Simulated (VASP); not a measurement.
# Ga (P2_1/m) in VASP: single point with LDA

Aim: the single point of Ga with LDA.

Program: VASP 6.6.1. These are calculated values, not measurements. Logs are shortened: lines on timing, memory, paths and dates and some standing lists are left out, and cuts for length are marked.

**1. The cell of the first run**

The structure is monoclinic, space group P2_1/m (No. 11). Conventional cell: a = 2.698 Å, b = 3.147 Å, c = 4.114 Å, α = 90.00°, β = 108.68°, γ = 90.00°. Within 3.2 Å of Ga (site symmetry m) lie 10 Ga at 2.35 to 3.15 Å.

**2. Single point, LDA**

INCAR reads:

```
PREC = Accurate
ENCUT = 500
EDIFF = 1E-6
ISMEAR = 0
SIGMA = 0.1
LREAL = F
LASPH = T
NELM = 120
ALGO = Normal
ISIF = 2
LWAVE = F
LCHARG = T
LELF = T
LVHAR = T
NBANDS = 20
GGA_COMPAT = F
```

KPOINTS reads:

```
Automatic mesh
0
Gamma
  16 12 10
```

POSCAR reads:

```
Ga
1.0
    2.6980145498      0.0000000000     -0.0046399649
    0.0000000000      3.1467674848      0.0000000000
   -1.3112159588      0.0000000000      3.8997827576
Ga
2
Direct
    0.9020596029      0.2500000000      0.1827780139
    0.0979403971      0.7500000000      0.8172219861
```

Potentials or basis: VASP PAW LDA potentials, release 64 (Ga_d).

The run is started by

```sh
cat potpaw_LDA.64/Ga_d/POTCAR > POTCAR
mpirun -np 1 vasp_std > vasp.out
```

OUTCAR:

```text
PREC = Accurate
   ENCUT = 500
   EDIFF = 1E-6
   ISMEAR = 0
   LREAL = F
   LASPH = T
   NELM = 120
   ISIF = 2

 ion  position               nearest neighbor table
   1  0.902  0.250  0.183-   2 2.35   2 2.35   2 2.71   2 2.71
   2  0.098  0.750  0.817-   1 2.35   1 2.35   1 2.71   1 2.71

  LATTYP: Found a simple monoclinic cell.
 ALAT       =     2.6980185396
 B/A-ratio  =     1.1663253749
 C/A-ratio  =     1.5249397061
 COS(beta)  =    -0.3203256309

  Lattice vectors:

 A1 = (   2.6980145498,   0.0000000000,  -0.0046399649)
 A2 = (   0.0000000000,   3.1467674848,   0.0000000000)
 A3 = (  -1.3112159588,   0.0000000000,   3.8997827576)

Analysis of symmetry for initial positions (statically):
=====================================================================
 Subroutine PRICEL returns:
 Original cell was already a primitive cell.

 Routine SETGRP: Setting up the symmetry group for a
 simple monoclinic supercell.

 Subroutine GETGRP returns: Found  4 space group operations
 (whereof  2 operations were pure point group operations)
 out of a pool of  4 trial point group operations.

The static configuration has the point symmetry S_2 .
 The point group associated with its full space group is C_2h.

Analysis of symmetry for dynamics (positions and initial velocities):
=====================================================================
 Subroutine PRICEL returns:
 Original cell was already a primitive cell.

 Routine SETGRP: Setting up the symmetry group for a
 simple monoclinic supercell.

 Subroutine GETGRP returns: Found  4 space group operations
 (whereof  2 operations were pure point group operations)
 out of a pool of  4 trial point group operations.

The dynamic configuration has the point symmetry S_2 .
 The point group associated with its full space group is C_2h.

 Subroutine INISYM returns: Found  4 space group operations
 (whereof  2 operations are pure point group operations),
 and found     1 'primitive' translations

----------------------------------------------------------------------------------------

                                     Primitive cell

  volume of cell :      33.0901

  direct lattice vectors                    reciprocal lattice vectors
     2.698014550  0.000000000 -0.004639965     0.370857366  0.000000000  0.124692612
     0.000000000  3.146767485  0.000000000     0.000000000  0.317786428  0.000000000
    -1.311215959  0.000000000  3.899782758     0.000441246  0.000000000  0.256572899

  length of vectors
     2.698018540  3.146767485  4.114315599     0.391258780  0.317786428  0.256573279

  position of ions in fractional coordinates (direct lattice)
     0.902059603  0.250000000  0.182778014
     0.097940397  0.750000000  0.817221986

  ion indices of the primitive-cell ions
   primitive index   ion index
                 1           1
                 2           2

----------------------------------------------------------------------------------------

 KPOINTS: Automatic mesh

Automatic generation of k-mesh.
 Grid dimensions read from file:
 generate k-points for:   16   12   10

 Generating k-lattice:

  Cartesian coordinates                     Fractional coordinates (reciprocal lattice)
     0.023178585  0.000000000  0.007793288     0.062500000  0.000000000  0.000000000
     0.000000000  0.026482202  0.000000000     0.000000000  0.083333333  0.000000000
     0.000044125  0.000000000  0.025657290     0.000000000  0.000000000  0.100000000

  Length of vectors
     0.024453674  0.026482202  0.025657328

  Shift w.r.t. Gamma in fractional coordinates (k-lattice)
     0.000000000  0.000000000  0.000000000

 Subroutine IBZKPT returns following result:
 ===========================================

 Found    574 irreducible k-points:

 Following reciprocal coordinates:
            Coordinates               Weight
  0.000000  0.000000  0.000000      1.000000
  0.062500  0.000000  0.000000      2.000000
  0.125000  0.000000  0.000000      2.000000
  0.187500  0.000000  0.000000      2.000000
  0.250000  0.000000  0.000000      2.000000
  0.312500  0.000000 -0.000000      2.000000
[... 16 lines left out ...]
  0.250000  0.166667  0.000000      4.000000
  0.312500  0.166667 -0.000000      4.000000
 [... further k-points ...]
   k-points           NKPTS =    574   k-points in BZ     NKDIM =    574   number of bands    NBANDS=     20
   number of dos      NEDOS =    301   number of ions     NIONS =      2
   total plane-waves  NPLWV =  14400
   dimension x,y,z NGX =    20 NGY =   24 NGZ =   30
   dimension x,y,z NGXF=    40 NGYF=   48 NGZF=   60
   ions per type =               2
   NGX,Y,Z   is equivalent  to a cutoff of  12.32, 12.68, 12.12 a.u.
   NGXF,Y,Z  is equivalent  to a cutoff of  24.65, 25.36, 24.24 a.u.
 SYSTEM =  unknown system
   PREC   = accura    normal or accurate (medium, high low for compatibility)
   ISTART =      0    job   : 0-new  1-cont  2-samecut
   ICHARG =      2    charge: 1-file 2-atom 10-const
   ISPIN  =      1    spin polarized calculation?
   LNONCOLLINEAR =      F non collinear calculations
   LSORBIT =      F    spin-orbit coupling
   LASPH  =      T    aspherical Exc in radial PAW
   ENCUT  =  500.0 eV  36.75 Ry    6.06 a.u.   4.92  5.74  7.50*2*pi/ulx,y,z
   NELM   =    120;   NELMIN=  2; NELMDL= -5     # of ELM steps
   EDIFF  = 0.1E-05   stopping-criterion for ELM
   LREAL  =      F    real-space projection
   EDIFFG = 0.1E-04   stopping-criterion for IOM
   NSW    =      0    number of steps for IOM
   IBRION =     -1    ionic relax: 0-MD 1-quasi-New 2-CG
   NFREE  =      0    steps in history (QN), initial steepest desc. (CG)
   ISIF   =      2    stress and relaxation
   ISYM   =      2    0-nonsym 1-usesym 2-fastsym
   POTIM  = 0.5000    time-step for ionic-motion
   TEBEG  =    0.0;   TEEND  =   0.0 temperature during run
   PSTRESS=    0.0 pullay stress
   NELECT =      26.0000    total number of electrons
   NUPDOWN=      -1.0000    fix difference up-down
   EMIN   =  10.00;   EMAX   =-10.00  energy-range for DOS
   EFERMI =   0.00;   METHOD = LEGACY
   ISMEAR =     0;   SIGMA  =   0.10  broadening in eV -4-tet -1-fermi 0-gaus
   EFERMI_NEDOS =   21; number of points for ismear=-14 and -15
   IALGO  =     38    algorithm
   IMIX   =      4    mixing-type and parameters
     AMIX     =   0.40;   BMIX     =  1.00
     AMIX_MAG =   1.60;   BMIX_MAG =  1.00
  volume/ion in A,a.u.               =      16.55       111.65
  Fermi-wavevector in a.u.,A,eV,Ry     =   1.510659  2.854732 31.049745  2.282092
  Thomas-Fermi vector in A             =   2.620820
   LORBIT       =      0    0 simple, 1 ext, 2 COOP (PROOUT), +10 PAW based schemes
   GGA     = CA    functional components
   LHFCALC =     F    Hartree Fock is set to
   AEXX    =    0.0000 exact exchange contribution
   IVDW    =     0    specifies the selected vdW correction
   LEPSILON=     F    determine dielectric tensor
   LRPA    =     F    only Hartree local field effects (RPA)
 non-spin polarized calculation
 Gauss-broadening in eV      SIGMA  =   0.10
  energy-cutoff  :      500.00
  volume of cell :       33.09
 maximum number of plane-waves:       855
   NGX =  9   NGY = 11   NGZ = 15

 number of electron      25.9999987 magnetization

 Free energy of the ion-electron system (eV)
  ---------------------------------------------------
  ext. energy  EPLUGINS =         0.00000000
  ---------------------------------------------------
  free energy    TOTEN  =        -6.57249757 eV

  energy without entropy =       -6.56913886  energy(sigma->0) =       -6.57081822

 E-fermi :   6.5185     XC(G=0): -11.8974

 val. band max:        6.5084628793   @ k =   0.3750   0.5000   0.1000
 cond. band min:       6.5298047914   @ k =   0.3125   0.2500   0.3000
 fundamental gap:      0.0213419121
 Fermi energy:         6.5185476583

 k-point     1 :       0.0000    0.0000    0.0000
  band No.  band energies     occupation
      1      -9.2258      2.00000
      2      -9.1930      2.00000
      3      -9.0913      2.00000
      4      -8.9882      2.00000
      5      -8.6944      2.00000
      6      -8.6702      2.00000
[... 12 lines left out ...]
     19      19.9656      0.00000
     20      20.5170      0.00000

 k-point     2 :       0.0625    0.0000    0.0000
  band No.  band energies     occupation
      1      -9.2176      2.00000
      2      -9.1949      2.00000
      3      -9.0799      2.00000
      4      -8.9799      2.00000
      5      -8.7165      2.00000
      6      -8.6673      2.00000
[... 12 lines left out ...]
     19      19.9417      0.00000
     20      20.5603      0.00000

 k-point     3 :       0.1250    0.0000    0.0000
  band No.  band energies     occupation
      1      -9.2005      2.00000
      2      -9.1989      2.00000
      3      -9.0447      2.00000
      4      -8.9603      2.00000
      5      -8.7649      2.00000
      6      -8.6566      2.00000
[... 12 lines left out ...]
     19      19.8785      0.00000
     20      22.3919      0.00000

 k-point     4 :       0.1875    0.0000    0.0000
  band No.  band energies     occupation
      1      -9.2101      2.00000
      2      -9.1809      2.00000
      3      -8.9951      2.00000
      4      -8.9355      2.00000
      5      -8.8231      2.00000
      6      -8.6406      2.00000
[... 12 lines left out ...]
     19      19.8476      0.00000
     20      23.0334      0.00000

 k-point     5 :       0.2500    0.0000    0.0000
  band No.  band energies     occupation
      1      -9.2230      2.00000
      2      -9.1688      2.00000
      3      -8.9782      2.00000
      4      -8.8881      2.00000
      5      -8.8834      2.00000
      6      -8.6598      2.00000
[... 12 lines left out ...]
     19      19.8644      0.00000
     20      22.6148      0.00000

 k-point     6 :       0.3125    0.0000   -0.0000
  band No.  band energies     occupation
      1      -9.2374      2.00000
      2      -9.1627      2.00000
      3      -9.0005      2.00000
      4      -8.9389      2.00000
      5      -8.8393      2.00000
      6      -8.6357      2.00000
[... 12 lines left out ...]
     19      19.9161      0.00000
     20      20.9866      0.00000

 k-point     7 :       0.3750    0.0000    0.0000
  band No.  band energies     occupation
      1      -9.2508      2.00000
      2      -9.1603      2.00000
      3      -9.0354      2.00000
      4      -8.9838      2.00000
      5      -8.8108      2.00000
      6      -8.5898      2.00000
[... 12 lines left out ...]
     19      19.2892      0.00000
     20      19.8754      0.00000
[... 277 lines left out ...]
 k-point    20 :       0.0625    0.1667    0.0000
  band No.  band energies     occupation
      1      -9.2110      2.00000
      2      -9.1394      2.00000
      3      -9.0398      2.00000
      4      -8.9855      2.00000
      5      -8.7559      2.00000
      6      -8.6958      2.00000
[... 12 lines left out ...]
     19      17.4236      0.00000
     20      20.8661      0.00000

 k-point    21 :       0.1250    0.1667    0.0000
  band No.  band energies     occupation
      1      -9.2016      2.00000
      2      -9.1254      2.00000
      3      -9.0202      2.00000
      4      -8.9603      2.00000
      5      -8.8042      2.00000
      6      -8.6795      2.00000
[... 12 lines left out ...]
     19      17.4417      0.00000
     20      21.8525      0.00000

 k-point    22 :       0.1875    0.1667    0.0000
  band No.  band energies     occupation
      1      -9.2023      2.00000
      2      -9.1071      2.00000
      3      -8.9886      2.00000
      4      -8.9270      2.00000
      5      -8.8589      2.00000
      6      -8.6558      2.00000
[... 12 lines left out ...]
     19      18.2307      0.00000
     20      20.3280      0.00000

 k-point    23 :       0.2500    0.1667    0.0000
  band No.  band energies     occupation
      1      -9.2131      2.00000
      2      -9.0945      2.00000
      3      -8.9701      2.00000
      4      -8.9222      2.00000
      5      -8.8767      2.00000
      6      -8.6540      2.00000
[... 12 lines left out ...]
     19      18.4487      0.00000
     20      19.3055      0.00000

 k-point    24 :       0.3125    0.1667   -0.0000
  band No.  band energies     occupation
      1      -9.2289      2.00000
      2      -9.0891      2.00000
      3      -8.9843      2.00000
      4      -8.9627      2.00000
      5      -8.8494      2.00000
      6      -8.6315      2.00000
[... 12 lines left out ...]
     19      18.0761      0.00000
     20      19.6191      0.00000

 [... further k-points ...]

------------------------ aborting loop because EDIFF is reached ----------------------------------------

  FORCE on cell =-STRESS in cart. coord.  units (eV):
  Direction    XX          YY          ZZ          XY          YZ          ZX
  --------------------------------------------------------------------------------------
  -------------------------------------------------------------------------------------
  Total        2.4092311      3.5223149      1.7499485      0.0000000      0.0000000     -0.9831790
  in kB      116.6516507    170.5456323     84.7300941      0.0000000      0.0000000    -47.6041697
  external PRESSURE =     123.9757924 kB  Pullay stress =       0.0000000 kB

 VOLUME and BASIS-vectors are now :
 -----------------------------------------------------------------------------
  energy-cutoff  :      500.00
  volume of cell :       33.09
      direct lattice vectors                 reciprocal lattice vectors
     2.698014550  0.000000000 -0.004639965     0.370857366  0.000000000  0.124692612
     0.000000000  3.146767485  0.000000000     0.000000000  0.317786428  0.000000000
    -1.311215959  0.000000000  3.899782758     0.000441246  0.000000000  0.256572899

 POSITION                                       TOTAL-FORCE (eV/Angst)
 -----------------------------------------------------------------------------------
      2.19411      0.78669      0.70861        -0.919240      0.000000      2.590263
     -0.80731      2.36008      3.18653         0.919240     -0.000000     -2.590263
 -----------------------------------------------------------------------------------
    total drift:                                0.000000     -0.000000     -0.000000

  FREE ENERGIE OF THE ION-ELECTRON SYSTEM (eV)
  ---------------------------------------------------
  free  energy   TOTEN  =        -6.5724975685 eV

  energy  without entropy=       -6.5691388641  energy(sigma->0) =       -6.57081822
```

Run time: 2.8 min. Hardware: 1 thread of Oxide Virtual Turin-like, shared host; peak memory 0.32 GiB.

What came out:

| Item | Value |
| --- | --- |
| Free energy | -6.5725 eV |
| Pressure | 12.4 GPa |
| Largest force | 2.749 eV/Å |
| Band gap on the k mesh | zero (bands 13 and 14 overlap by 7.22 eV) |

Forces on the atoms (eV/Å):
```
Ga  -0.919  0.000  2.590
Ga   0.919  0.000 -2.590
```

Caveat: the stress differs along the axes, from 8 to 17 GPa; forces of over 1 eV/Å act on the atoms, so gaps and moduli don't describe the material at rest.

The gap in the log of VASP goes by the Fermi energy; the results here count the filled bands.